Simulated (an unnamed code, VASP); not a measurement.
One calculation of Sb, two programs

```
CELL_PARAMETERS angstrom
2.15420 1.24373 3.75800
-2.15420 1.24373 3.75800
0.00000 -2.48746 3.75800
ATOMIC_POSITIONS crystal
Sb 0.76651 0.76651 0.76651
Sb 0.23349 0.23349 0.23349
```

Alike in both runs: task relaxation of cell and atoms; functional PBEsol; k mesh 8 × 8 × 8; occupations fermi-dirac, width 0.05 eV; no spin polarisation.

|  | VASP | unnamed code |
| --- | --- | --- |
| version | VASP 6.6.1 | unnamed code |
| potentials or method | VASP PAW PBE potentials, release 64 (Sb), cutoff 600 eV | all-electron LAPW, scalar-relativistic |

VASP gave:

| Item | Value |
| --- | --- |
| relaxed volume (Å³/atom) | 29.87 |
| relaxed length of the cell vector where the two differ most in proportion (Å) | 4.451 |

Q: What did the unnamed code give for the same quantities?

A: Relaxed volume (Å³/atom): 29.87; relaxed length of the cell vector where the two differ most in proportion (Å): 4.454.

VASP's potentials were made for PBE, not for PBEsol. The unnamed code ran all-electron here, and VASP with PAW potentials.

Spin-orbit coupling is off throughout.

How long it took:

- unnamed code: 29 s of wall time on 1 thread of an Intel Xeon 6975P-C (Granite Rapids), started by `dft run input.yaml --threads 1 --pin off --max-ram 3072MiB --backend cpu --events-out ev --progress --plain --runs-dir out`.

Each time is that of a single run on a host shared with other jobs, which can slow it. The unnamed code's time covers its whole relaxation, of 5 steps. The unnamed code was a development build. These times show the scale of the cost.
